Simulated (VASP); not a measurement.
# TaBiO (Fmm2) in VASP: a series of runs, part 2 of 2

VASP 6.6.1. The steps go on from the part before.

### Step 3. Relaxation of cell and atoms, PBE

This run uses another cell than the first one, of 19.60 Å³/atom.

Input file INCAR:

```
PREC = Accurate ; ENCUT = 700
EDIFF = 1E-7 ; ISMEAR = 0
SIGMA = 0.15 ; LREAL = False
LASPH = True ; NELM = 120
ALGO = Normal ; ISIF = 3
LWAVE = False ; LCHARG = False
GGA = PE ; IBRION = 2
NSW = 36 ; EDIFFG = -0.08
GGA_COMPAT = False ; NELMIN = 4
```

Input file KPOINTS:

```
regular mesh
0
Gamma
  5 5 5
```

Input file POSCAR:

```
TaBiO
1.0
    0.0000000000      2.4353589000      7.1699584800
    1.6837387800      0.0000000000      7.1699584800
    1.6837387800      2.4353589000      0.0000000000
Ta Bi O
1 1 1
Direct
    0.3289448600      0.3289448600      0.6710551400
    0.6676142200      0.6676142200      0.3323857800
    0.0034379400      0.0034379400      0.9965620600
```

Potentials or basis: VASP PAW PBE potentials, release 64 (Ta_sv_GW, Bi_d, O).

The run is started by

```
> cat potpaw_PBE.64/Ta_sv_GW/POTCAR potpaw_PBE.64/Bi_d/POTCAR potpaw_PBE.64/O/POTCAR > POTCAR
> mpirun -np 1 vasp_std > vasp.out
```

OUTCAR:

```text
PREC = Accurate
   ENCUT = 700
   EDIFF = 1E-7
   ISMEAR = 0
   LREAL = False
   LASPH = True
   NELM = 120
   ISIF = 3
   GGA = PE
   IBRION = 2
   NSW = 36
   EDIFFG = -0.08
   NELMIN = 4

 ion  position               nearest neighbor table
   1  0.329  0.329  0.671-   2 2.86   2 2.86   2 3.36   2 3.36
   2  0.668  0.668  0.332-   1 2.86   1 2.86   3 2.89   3 2.89   1 3.36   1 3.36
   3  0.003  0.003  0.997-   2 2.89   2 2.89

  LATTYP: Found a face centered orthorhombic cell.
 ALAT       =     3.3674775600
 B/A-ratio  =     1.4463994825
 C/A-ratio  =     4.2583556102

  Lattice vectors:

 A1 = (   0.0000000000,   2.4353589000,   7.1699584800)
 A2 = (   1.6837387800,   0.0000000000,   7.1699584800)
 A3 = (   1.6837387800,   2.4353589000,   0.0000000000)

Analysis of symmetry for initial positions (statically):
=====================================================================
 Subroutine PRICEL returns:
 Original cell was already a primitive cell.

 Routine SETGRP: Setting up the symmetry group for a
 face centered orthorhombic supercell.

 Subroutine GETGRP returns: Found  4 space group operations
 (whereof  4 operations were pure point group operations)
 out of a pool of  8 trial point group operations.

The static configuration has the point symmetry C_2v.

Analysis of symmetry for dynamics (positions and initial velocities):
=====================================================================
 Subroutine PRICEL returns:
 Original cell was already a primitive cell.

 Routine SETGRP: Setting up the symmetry group for a
 face centered orthorhombic supercell.

 Subroutine GETGRP returns: Found  4 space group operations
 (whereof  4 operations were pure point group operations)
 out of a pool of  8 trial point group operations.

The dynamic configuration has the point symmetry C_2v.

 Subroutine INISYM returns: Found  4 space group operations
 (whereof  4 operations are pure point group operations),
 and found     1 'primitive' translations

[... 133 lines left out ...]
 NGX is ok and might be reduce to    70
   NGX = 33   NGY = 31   NGZ = 13

--------------------------------------- Ionic step        1  -------------------------------------------

 number of electron      33.9999998 magnetization

 Free energy of the ion-electron system (eV)
  ---------------------------------------------------
  ext. energy  EPLUGINS =         0.00000000
  ---------------------------------------------------
  free energy    TOTEN  =       -20.18492298 eV

  energy without entropy =      -20.13021255  energy(sigma->0) =      -20.15756776

------------------------ aborting loop because EDIFF is reached ----------------------------------------

  FORCE on cell =-STRESS in cart. coord.  units (eV):
  Direction    XX          YY          ZZ          XY          YZ          ZX
  --------------------------------------------------------------------------------------
  -------------------------------------------------------------------------------------
  Total        3.1170650      4.1827773     -5.8235295      0.0000000      0.0000000      0.0000000
  in kB       84.9321499    113.9701202   -158.6764736      0.0000000      0.0000000      0.0000000
  external PRESSURE =      13.4085988 kB  Pullay stress =       0.0000000 kB
[... 92 lines left out ...]
  FREE ENERGIE OF THE ION-ELECTRON SYSTEM (eV)
  ---------------------------------------------------
  free  energy   TOTEN  =       -23.1251460489 eV

  energy  without entropy=      -23.1059669613  energy(sigma->0) =      -23.11555651

 E-fermi :  10.2294     XC(G=0): -11.8768

 val. band max:       10.1914480301   @ k =   0.4000   0.0000   0.0000
 cond. band min:      10.2308579462   @ k =  -0.2000   0.0000   0.2000
 fundamental gap:      0.0394099161
 Fermi energy:        10.2294460297

 k-point     1 :       0.0000    0.0000    0.0000
  band No.  band energies     occupation
      1     -58.6509      2.00000
      2     -25.2982      2.00000
      3     -25.0954      2.00000
      4     -24.7415      2.00000
      5     -13.1310      2.00000
      6     -13.0108      2.00000
[... 565 lines left out ...]
     20      13.0885      0.00000
     21      13.7251      0.00000

 [... further k-points ...]

[... ionic steps 4 to 20 ...]

--------------------------------------- Ionic step       21  -------------------------------------------

 number of electron      34.0000000 magnetization

------------------------ aborting loop because EDIFF is reached ----------------------------------------
[... 69 lines left out ...]
--------------------------------------- Ionic step       23  -------------------------------------------

 number of electron      34.0000000 magnetization

 Free energy of the ion-electron system (eV)
  ---------------------------------------------------
  ext. energy  EPLUGINS =         0.00000000
  ---------------------------------------------------
  free energy    TOTEN  =       -25.39134079 eV

  energy without entropy =      -25.37234629  energy(sigma->0) =      -25.38184354

 E-fermi :   6.7296     XC(G=0): -10.1040

 val. band max:        6.6898913635   @ k =   0.4000  -0.4000   0.2000
 cond. band min:       6.7831589661   @ k =   0.4000  -0.2000   0.2000
 fundamental gap:      0.0932676027
 Fermi energy:         6.7295780862

 k-point     1 :       0.0000    0.0000    0.0000
  band No.  band energies     occupation
      1     -62.4568      2.00000
      2     -28.9948      2.00000
      3     -28.8146      2.00000
      4     -28.5785      2.00000
      5     -16.2512      2.00000
      6     -16.2497      2.00000
[... 597 lines left out ...]
  FREE ENERGIE OF THE ION-ELECTRON SYSTEM (eV)
  ---------------------------------------------------
  free  energy   TOTEN  =       -25.3913407859 eV

  energy  without entropy=      -25.3723462899  energy(sigma->0) =      -25.38184354

 reached required accuracy - stopping structural energy minimisation
```

OSZICAR:

```text
N       E                     dE             d eps       ncg     rms          rms(c)
DAV:   1     0.486328950142E+03    0.48633E+03   -0.21671E+04  1134   0.230E+03
DAV:   2     0.374405663316E+02   -0.44889E+03   -0.43511E+03  1166   0.600E+02
DAV:   3    -0.219407888142E+02   -0.59381E+02   -0.57879E+02  1481   0.208E+02
[... 359 lines left out ...]
DAV:   6    -0.253913380357E+02    0.55509E-07   -0.61904E-05  1453   0.590E-02    0.157E-01
DAV:   7    -0.253913385352E+02   -0.49943E-06   -0.46332E-06  1547   0.178E-02    0.307E-01
DAV:   8    -0.253913411629E+02   -0.26278E-05   -0.10737E-05  1483   0.295E-02    0.108E-01
DAV:   9    -0.253913408028E+02    0.36010E-06   -0.13701E-06  1377   0.108E-02    0.303E-02
DAV:  10    -0.253913407859E+02    0.16938E-07   -0.25919E-07   929   0.473E-03
  23 F= -.25391341E+02 E0= -.25381844E+02  d E =-.231072E-02
```

Run time: 21 min. Hardware: 1 thread of Intel Xeon 6975P-C (Granite Rapids), shared host; peak memory 0.46 GiB.

What came out:

* Free energy: -25.3913 eV
* Relaxed volume: 22.36 Å³/atom
* Relaxed cell: a = 7.828 Å, b = 7.485 Å, c = 3.253 Å, α = 83.73°, β = 71.88°, γ = 24.40°
* Space group after relaxing (to 0.1 Å): Fmm2 (No. 42)
* Energy gained by relaxing: 1735.5 meV/atom
* Ionic steps: 23
* Pressure after relaxing: 0.1 GPa
* Band gap on the k mesh: zero (bands 17 and 18 overlap by 0.87 eV)

The path:
| step | energy change (eV) | largest force (eV/Å) | pressure (GPa) | volume (Å³) |
| --- | --- | --- | --- | --- |
| 1 | 0.0000 | 4.3714 | 1.34 | 58.80 |
| 2 | -2.1553 | 4.0854 | -11.60 | 59.73 |
| 3 | -2.9402 | 3.2331 | -13.54 | 59.77 |
| 4 | -3.7788 | 2.9150 | 7.33 | 51.05 |
| 5 | -3.7808 | 2.9611 | 6.34 | 51.30 |
| 6 | -4.2747 | 1.9598 | 10.33 | 51.41 |
| 7 | -4.2979 | 1.8423 | 12.23 | 51.43 |
| 8 | -4.5980 | 1.2853 | -5.42 | 58.61 |
| 9 | -4.6052 | 1.3163 | -3.41 | 57.48 |
| 10 | -4.7825 | 0.9687 | -0.65 | 57.66 |
| 11 | -4.9004 | 1.4296 | 4.33 | 57.84 |
| 12 | -4.9063 | 1.6279 | 6.66 | 57.88 |
| 13 | -4.9747 | 1.3729 | 5.66 | 58.96 |
| 14 | -5.0972 | 0.7069 | 3.59 | 62.21 |
| 15 | -5.1035 | 0.9741 | 3.06 | 63.72 |
| 16 | -5.1493 | 0.6055 | 0.73 | 65.16 |
| 17 | -5.1657 | 0.6166 | -3.68 | 68.49 |
| 18 | -5.1731 | 0.5121 | -2.25 | 67.31 |
| 19 | -5.2011 | 0.0325 | -0.86 | 67.27 |
| 20 | -5.2040 | 0.1887 | -0.24 | 67.25 |
| 21 | -5.2041 | 0.2195 | -0.12 | 67.25 |
| 22 | -5.2055 | 0.1412 | -0.05 | 67.18 |
| 23 | -5.2064 | 0.0015 | 0.06 | 67.07 |

Final structure:
```
Ta Bi O
1.0
     0.00000    2.81449    7.30461
     1.63113    0.00000    7.30461
     1.63113    2.81449    0.00000
Ta Bi O
1 1 1
Direct
  0.36572 0.36572 0.63428
  0.69268 0.69268 0.30732
  0.94160 0.94160 0.05840
```

Levels at points of the mesh, in eV from the Fermi level:
| k point | band 13 | band 14 | band 15 | band 16 | band 17 | band 18 | band 19 | band 20 | band 21 |
| --- | --- | --- | --- | --- | --- | --- | --- | --- | --- |
| (0.00, 0.00, 0.00) | -5.94 | -4.00 | -3.73 | -2.23 | -0.37 | 2.05 | 2.21 | 2.88 | 4.15 |

Caveat: the k points lie up to 0.45 Å⁻¹ apart in the final cell, too coarse for converged energies and pressures of a metal; spin-orbit coupling is left out, which moves the levels of the heavy elements.

The gap in the log of VASP goes by the Fermi energy; the results here count the filled bands.